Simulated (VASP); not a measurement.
Input of a VASP 6.6.1 run:

Contents of INCAR:

```
ALGO     = Normal         # electronic algorithm
EDIFF    = 1E-6           # SCF threshold, eV
ENCUT    = 400            # plane-wave cutoff, eV
GGA      = PE             # functional
GGA_COMPAT= F            
ISIF     = 2              # what is computed and relaxed
ISMEAR   = 0              # smearing method
LASPH    = T              # aspherical terms in the spheres
LCHARG   = T              # write CHGCAR
LELF     = T              # ELF
LREAL    = F              # projectors in reciprocal space
LVHAR    = T            
LWAVE    = F              # write WAVECAR
NBANDS   = 140            # bands
NELM     = 120            # most SCF steps
NELMDL   = -8           
PREC     = Accurate       # precision mode
SIGMA    = 0.05           # smearing width, eV
```

KPOINTS

```
k-points
0
Gamma
  1 1 1
```

Contents of POSCAR:

```
W9Se19
1.0
    9.9600000000      0.0000000000      0.0000000000
   -4.9800000000      8.6256130000      0.0000000000
    0.0000000000      0.0000000000     16.1500000000
W Se
9 19
Direct
    0.0007937419     -0.0053960560      0.1579234920
    0.0066688231      0.3257258807      0.1579221869
    0.0066611493      0.6692491875      0.1580884259
    0.3378176477     -0.0054287492      0.1579582757
    0.3378041366      0.3316332777      0.1579348900
    0.3343593230      0.6614965866      0.1585544405
    0.6709755040     -0.0019513077      0.1585221704
    0.6631530577      0.3257575468      0.1580489675
    0.6709805815      0.6614369236      0.1585784027
    0.2254688565      0.1069830795      0.2604103039
    0.2254957649      0.1069432545      0.0553733388
    0.2255743467      0.4395690242      0.2621156761
    0.2266425507      0.4410333584      0.0540886853
    0.2256598651      0.7745465957      0.2622328741
    0.2264512796      0.7739869590      0.0541233932
    0.5579225976      0.1067701076      0.2621995868
    0.5583935325      0.1059143963      0.0541084347
    0.5579005064      0.4395845066      0.2621824818
    0.5584301568      0.4409937115      0.0541611347
    0.5587704430      0.7736990893      0.2611526118
    0.5587819122      0.7736078899      0.0560547118
    0.8928492135      0.1067831645      0.2621047856
    0.8914334188      0.1057919651      0.0540683889
    0.8922428270      0.4400480680      0.2559111186
    0.8921213655      0.4403104566      0.0580761885
    0.8928442688      0.7745522249      0.2622012610
    0.8914481032      0.7739308593      0.0541646128
   -0.1069522735      0.4381909991      0.3970635600
```

Potentials or basis: VASP PAW PBE potentials, release 64 (W_sv, Se).

The run is started by

```console
$ cat potpaw_PBE.64/W_sv/POTCAR potpaw_PBE.64/Se/POTCAR > POTCAR
$ mpirun -np 1 vasp_gam > vasp.out
```

Question: Estimate the largest force.

Answer: 0.050 eV/Å.

Forces on the atoms (eV/Å):
```
W    0.001 -0.003  0.003
W   -0.003  0.000  0.001
W   -0.003 -0.002  0.005
W   -0.004  0.005  0.001
W    0.002  0.003  0.002
W    0.006 -0.008 -0.002
W    0.004  0.000  0.001
W   -0.001  0.000  0.003
W    0.003  0.000  0.003
Se   0.001 -0.002  0.043
Se   0.001 -0.001 -0.044
Se   0.004  0.001  0.049
Se   0.000  0.003 -0.047
Se   0.002 -0.002  0.045
Se   0.002  0.002 -0.045
Se   0.000 -0.001  0.044
Se   0.001 -0.001 -0.045
Se  -0.001  0.002  0.046
Se   0.001  0.001 -0.049
Se   0.002 -0.003  0.044
Se  -0.001  0.001 -0.044
Se   0.001  0.000  0.050
Se  -0.002 -0.003 -0.048
Se  -0.002  0.001 -0.006
Se   0.002 -0.001 -0.045
Se  -0.002 -0.003  0.044
Se  -0.002  0.001 -0.047
Se  -0.011  0.010  0.036
```

Caveat: the k points lie up to 0.73 Å⁻¹ apart.

Run time: the PBE single point behind this (28 atoms in its input) took 5.7 min (wall time) on one MPI rank of Intel Xeon 6975P-C (Granite Rapids). The host was shared, so the time is rough.
